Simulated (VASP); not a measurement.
# Pb (Fm-3m) in VASP: relaxation of volume and atoms at fixed shape with PBEsol

Aim: the relaxation of volume and atoms at fixed shape of Pb with PBEsol.

All numbers are computed with VASP 6.6.1; they aren't measurements. Logs are shortened: lines on timing, memory, paths and dates and some standing lists are left out, and cuts for length are marked.

### 1 The cell of the first run

It takes space group Fm-3m (No. 225, cubic). The conventional cell has a = 4.950 Å, b = 4.950 Å, c = 4.950 Å, α = 90.00°, β = 90.00°, γ = 90.00°. Pb (site symmetry m-3m) has 12 Pb at 3.50 Å within 4.6 Å.

### 2 Relaxation of volume and atoms at fixed shape, PBEsol

INCAR

```
  PREC = Accurate
  ENCUT = 500
  EDIFF = 1E-7
  ISMEAR = -1
  SIGMA = 0.05
  LREAL = False
  LASPH = True
  NELM = 120
  ALGO = Normal
  ISIF = 8
  LWAVE = False
  LCHARG = False
  GGA = PS
  IBRION = 2
  NSW = 80
  EDIFFG = -0.03
  GGA_COMPAT = False
  NELMIN = 4
```

KPOINTS

```
regular mesh
0
Gamma
  9 9 9
```

POSCAR

```
Pb
1.0
    0.0000000000      2.4750200000      2.4750200000
    2.4750200000      0.0000000000      2.4750200000
    2.4750200000      2.4750200000      0.0000000000
Pb
1
Direct
    0.0000000000      0.0000000000      0.0000000000
```

Potentials or basis: VASP PAW PBE potentials, release 64 (Pb_d).

Launch:

```bash
$ cat potpaw_PBE.64/Pb_d/POTCAR > POTCAR
$ mpirun -np 1 vasp_std > vasp.out
```

OUTCAR:

```text
PREC = Accurate
   ENCUT = 500
   EDIFF = 1E-7
   ISMEAR = -1
   LREAL = False
   LASPH = True
   NELM = 120
   ISIF = 8
   GGA = PS
   IBRION = 2
   NSW = 80
   EDIFFG = -0.03
   NELMIN = 4

 ion  position               nearest neighbor table
   1  0.000  0.000  0.000-

  LATTYP: Found a face centered cubic cell.
 ALAT       =     4.9500400000

  Lattice vectors:

 A1 = (   0.0000000000,   2.4750200000,   2.4750200000)
 A2 = (   2.4750200000,   0.0000000000,   2.4750200000)
 A3 = (   2.4750200000,   2.4750200000,   0.0000000000)

Analysis of symmetry for initial positions (statically):
=====================================================================
 Subroutine PRICEL returns:
 Original cell was already a primitive cell.

 Routine SETGRP: Setting up the symmetry group for a
 face centered cubic supercell.

 Subroutine GETGRP returns: Found 48 space group operations
 (whereof 48 operations were pure point group operations)
 out of a pool of 48 trial point group operations.

The static configuration has the point symmetry O_h .

Analysis of symmetry for dynamics (positions and initial velocities):
=====================================================================
 Subroutine PRICEL returns:
 Original cell was already a primitive cell.

 Routine SETGRP: Setting up the symmetry group for a
 face centered cubic supercell.

 Subroutine GETGRP returns: Found 48 space group operations
 (whereof 48 operations were pure point group operations)
 out of a pool of 48 trial point group operations.

The dynamic configuration has the point symmetry O_h .

 Subroutine INISYM returns: Found 48 space group operations
 (whereof 48 operations are pure point group operations),
 and found     1 'primitive' translations

----------------------------------------------------------------------------------------

                                     Primitive cell

  volume of cell :      30.3226

  direct lattice vectors                    reciprocal lattice vectors
     0.000000000  2.475020000  2.475020000    -0.202018570  0.202018570  0.202018570
     2.475020000  0.000000000  2.475020000     0.202018570 -0.202018570  0.202018570
     2.475020000  2.475020000  0.000000000     0.202018570  0.202018570 -0.202018570

  length of vectors
     3.500206851  3.500206851  3.500206851     0.349906427  0.349906427  0.349906427

  position of ions in fractional coordinates (direct lattice)
     0.000000000  0.000000000  0.000000000

  ion indices of the primitive-cell ions
   primitive index   ion index
                 1           1

----------------------------------------------------------------------------------------

 KPOINTS: regular mesh

Automatic generation of k-mesh.
 Grid dimensions read from file:
 generate k-points for:    9    9    9

 Generating k-lattice:

  Cartesian coordinates                     Fractional coordinates (reciprocal lattice)
    -0.022446508  0.022446508  0.022446508     0.111111111  0.000000000  0.000000000
     0.022446508 -0.022446508  0.022446508     0.000000000  0.111111111  0.000000000
     0.022446508  0.022446508 -0.022446508     0.000000000  0.000000000  0.111111111

  Length of vectors
     0.038878492  0.038878492  0.038878492

  Shift w.r.t. Gamma in fractional coordinates (k-lattice)
     0.000000000  0.000000000  0.000000000

 Subroutine IBZKPT returns following result:
 ===========================================

 Found     35 irreducible k-points:

 Following reciprocal coordinates:
            Coordinates               Weight
  0.000000  0.000000  0.000000      1.000000
  0.111111  0.000000  0.000000      8.000000
  0.222222  0.000000  0.000000      8.000000
  0.333333  0.000000  0.000000      8.000000
  0.444444  0.000000  0.000000      8.000000
  0.111111  0.111111  0.000000      6.000000
[... 16 lines left out ...]
 -0.333333  0.333333  0.000000     12.000000
  0.444444  0.444444  0.000000      6.000000
 [... further k-points ...]
   k-points           NKPTS =     35   k-points in BZ     NKDIM =     35   number of bands    NBANDS=     11
   number of dos      NEDOS =    301   number of ions     NIONS =      1
   total plane-waves  NPLWV =  21952
   dimension x,y,z NGX =    28 NGY =   28 NGZ =   28
   dimension x,y,z NGXF=    56 NGYF=   56 NGZF=   56
   ions per type =               1
   NGX,Y,Z   is equivalent  to a cutoff of  13.30, 13.30, 13.30 a.u.
   NGXF,Y,Z  is equivalent  to a cutoff of  26.60, 26.60, 26.60 a.u.
 SYSTEM =  unknown system
   PREC   = accura    normal or accurate (medium, high low for compatibility)
   ISTART =      0    job   : 0-new  1-cont  2-samecut
   ICHARG =      2    charge: 1-file 2-atom 10-const
   ISPIN  =      1    spin polarized calculation?
   LNONCOLLINEAR =      F non collinear calculations
   LSORBIT =      F    spin-orbit coupling
   LASPH  =      T    aspherical Exc in radial PAW
   ENCUT  =  500.0 eV  36.75 Ry    6.06 a.u.   6.38  6.38  6.38*2*pi/ulx,y,z
   NELM   =    120;   NELMIN=  4; NELMDL= -5     # of ELM steps
   EDIFF  = 0.1E-06   stopping-criterion for ELM
   LREAL  =      F    real-space projection
   EDIFFG = -.3E-01   stopping-criterion for IOM
   NSW    =     80    number of steps for IOM
   IBRION =      2    ionic relax: 0-MD 1-quasi-New 2-CG
   NFREE  =      1    steps in history (QN), initial steepest desc. (CG)
   ISIF   =      8    stress and relaxation
   ISYM   =      2    0-nonsym 1-usesym 2-fastsym
   POTIM  = 0.5000    time-step for ionic-motion
   TEBEG  =    0.0;   TEEND  =   0.0 temperature during run
   PSTRESS=    0.0 pullay stress
   NELECT =      14.0000    total number of electrons
   NUPDOWN=      -1.0000    fix difference up-down
   EMIN   =  10.00;   EMAX   =-10.00  energy-range for DOS
   EFERMI =   0.00;   METHOD = LEGACY
   ISMEAR =    -1;   SIGMA  =   0.05  broadening in eV -4-tet -1-fermi 0-gaus
   EFERMI_NEDOS =   21; number of points for ismear=-14 and -15
   IALGO  =     38    algorithm
   IMIX   =      4    mixing-type and parameters
     AMIX     =   0.40;   BMIX     =  1.00
     AMIX_MAG =   1.60;   BMIX_MAG =  1.00
  volume/ion in A,a.u.               =      30.32       204.63
  Fermi-wavevector in a.u.,A,eV,Ry     =   1.265306  2.391081 21.782907  1.600999
  Thomas-Fermi vector in A             =   2.398566
   LORBIT       =      0    0 simple, 1 ext, 2 COOP (PROOUT), +10 PAW based schemes
   GGA     = PS    functional components
   LHFCALC =     F    Hartree Fock is set to
   AEXX    =    0.0000 exact exchange contribution
   IVDW    =     0    specifies the selected vdW correction
   LEPSILON=     F    determine dielectric tensor
   LRPA    =     F    only Hartree local field effects (RPA)
 conjugate gradient relaxation of ions
 non-spin polarized calculation
  energy-cutoff  :      500.00
  volume of cell :       30.32
 maximum number of plane-waves:       779
 NGX is ok and might be reduce to    28

--------------------------------------- Ionic step        1  -------------------------------------------

 number of electron      13.9999999 magnetization

 Free energy of the ion-electron system (eV)
  ---------------------------------------------------
  ext. energy  EPLUGINS =         0.00000000
  ---------------------------------------------------
  free energy    TOTEN  =        -4.01725781 eV

  energy without entropy =       -4.01415583  energy(sigma->0) =       -4.01570682

------------------------ aborting loop because EDIFF is reached ----------------------------------------

  FORCE on cell =-STRESS in cart. coord.  units (eV):
  Direction    XX          YY          ZZ          XY          YZ          ZX
  --------------------------------------------------------------------------------------
  -------------------------------------------------------------------------------------
  Total       -0.1301796     -0.1301796     -0.1301796     -0.0000000      0.0000000      0.0000000
  in kB       -6.8784000     -6.8784000     -6.8784000     -0.0000000      0.0000000      0.0000000
  external PRESSURE =      -6.8784000 kB  Pullay stress =       0.0000000 kB

 VOLUME and BASIS-vectors are now :
 -----------------------------------------------------------------------------
  energy-cutoff  :      500.00
  volume of cell :       30.32
      direct lattice vectors                 reciprocal lattice vectors
     0.000000000  2.475020000  2.475020000    -0.202018570  0.202018570  0.202018570
     2.475020000  0.000000000  2.475020000     0.202018570 -0.202018570  0.202018570
     2.475020000  2.475020000  0.000000000     0.202018570  0.202018570 -0.202018570
[... 36 lines left out ...]
 POSITION                                       TOTAL-FORCE (eV/Angst)
 -----------------------------------------------------------------------------------
      2.45948      2.45948      4.91895        -0.000000     -0.000000      0.000000
 -----------------------------------------------------------------------------------
    total drift:                                0.000000     -0.000000      0.000000

  FREE ENERGIE OF THE ION-ELECTRON SYSTEM (eV)
  ---------------------------------------------------
  free  energy   TOTEN  =        -4.0180938092 eV

  energy  without entropy=       -4.0150484958  energy(sigma->0) =       -4.01657115

--------------------------------------- Ionic step        3  -------------------------------------------

 number of electron      13.9999999 magnetization

 Free energy of the ion-electron system (eV)
  ---------------------------------------------------
  ext. energy  EPLUGINS =         0.00000000
  ---------------------------------------------------
  free energy    TOTEN  =        -4.01819030 eV

  energy without entropy =       -4.01514107  energy(sigma->0) =       -4.01666568

 E-fermi :   7.1016     XC(G=0): -10.4108

 val. band max:        6.8779955297   @ k =  -0.3333   0.3333   0.1111
 cond. band min:       7.1054901650   @ k =  -0.2222   0.3333   0.1111
 fundamental gap:      0.2274946353
 Fermi energy:         7.1015954406

 k-point     1 :       0.0000    0.0000    0.0000
  band No.  band energies     occupation
      1      -9.7393      2.00000
      2      -9.7393      2.00000
      3      -9.7393      2.00000
      4      -9.5908      2.00000
      5      -9.5908      2.00000
      6      -4.6061      2.00000
      7      14.7852      0.00000
      8      14.7852      0.00000
      9      14.7852      0.00000
     10      17.0331      0.00000
     11      18.7592      0.00000

 k-point     2 :       0.1111    0.0000    0.0000
  band No.  band energies     occupation
      1      -9.7402      2.00000
      2      -9.7220      2.00000
      3      -9.7220      2.00000
      4      -9.5911      2.00000
      5      -9.5911      2.00000
      6      -4.3645      2.00000
      7      12.3810      0.00000
      8      14.4984      0.00000
      9      14.4984      0.00000
     10      16.6625      0.00000
     11      19.7046      0.00000
[... 295 lines left out ...]
 k-point    24 :       0.4444    0.4444    0.0000
  band No.  band energies     occupation
      1      -9.9076      2.00000
      2      -9.8119      2.00000
      3      -9.4648      2.00000
      4      -9.4245      2.00000
      5      -9.4245      2.00000
      6       0.0929      2.00000
      7       4.5008      2.00000
      8       9.4162      0.00000
      9       9.4162      0.00000
     10      12.7638      0.00000
     11      13.9976      0.00000

 [... further k-points ...]

------------------------ aborting loop because EDIFF is reached ----------------------------------------

  FORCE on cell =-STRESS in cart. coord.  units (eV):
  Direction    XX          YY          ZZ          XY          YZ          ZX
  --------------------------------------------------------------------------------------
  -------------------------------------------------------------------------------------
  Total        0.0000585      0.0000585      0.0000585     -0.0000000      0.0000000      0.0000000
  in kB        0.0031366      0.0031366      0.0031366     -0.0000000      0.0000000      0.0000000
  external PRESSURE =       0.0031366 kB  Pullay stress =       0.0000000 kB

 VOLUME and BASIS-vectors are now :
 -----------------------------------------------------------------------------
  energy-cutoff  :      500.00
  volume of cell :       29.89
      direct lattice vectors                 reciprocal lattice vectors
     0.000000000  2.463253877  2.463253877    -0.202983543  0.202983543  0.202983543
     2.463253877  0.000000000  2.463253877     0.202983543 -0.202983543  0.202983543
     2.463253877  2.463253877  0.000000000     0.202983543  0.202983543 -0.202983543

 POSITION                                       TOTAL-FORCE (eV/Angst)
 -----------------------------------------------------------------------------------
      0.00000      0.00000      0.00000         0.000000      0.000000      0.000000
 -----------------------------------------------------------------------------------
    total drift:                               -0.000000     -0.000000     -0.000000

  FREE ENERGIE OF THE ION-ELECTRON SYSTEM (eV)
  ---------------------------------------------------
  free  energy   TOTEN  =        -4.0181902974 eV

  energy  without entropy=       -4.0151410693  energy(sigma->0) =       -4.01666568

 reached required accuracy - stopping structural energy minimisation
```

Run time: 25 s. Hardware: 1 thread of Intel Xeon 8481C, shared host; peak memory 0.17 GiB.

What came out:

```yaml
Free_energy: -4.0182 eV
Relaxed_volume: 29.89 Å³/atom
Relaxed_cell: a = 3.484 Å, b = 3.484 Å, c = 3.484 Å, α = 60.00°, β = 60.00°, γ = 60.00°
Space_group_after_relaxing_to_0.1_Å: Fm-3m (No. 225)
Energy_gained_by_relaxing: 0.9 meV/atom
Ionic_steps: 3
Pressure_after_relaxing: 0.0 GPa
Band_gap_on_the_k_mesh: zero (bands 7 and 8 overlap by 9.11 eV)
```

Step by step:
```tsv
step	energy change (eV)	largest force (eV/Å)	pressure (GPa)	volume (Å³)
1	0.0000	0.0000	-0.69	30.32
2	-0.0008	0.0000	0.23	29.75
3	-0.0009	0.0000	0.00	29.89
```

Final structure:
```
Pb
1.0
     0.00000    2.46325    2.46325
     2.46325    0.00000    2.46325
     2.46325    2.46325    0.00000
Pb
1
Direct
  0.00000 0.00000 0.00000
```

Levels at points of the mesh, in eV from the Fermi level:
```
           k point  band 4  band 5  band 6  band 7  band 8  band 9  band 10  band 11
(0.00, 0.00, 0.00)  -16.69  -16.69  -11.71    7.68    7.68    7.68     9.93    11.66
```

Caveat: the PAW data sets were made with another functional, which shifts forces and pressure a little; spin-orbit coupling is left out, which moves the levels of the heavy elements.

The gap in the log of VASP goes by the Fermi energy; the results here count the filled bands.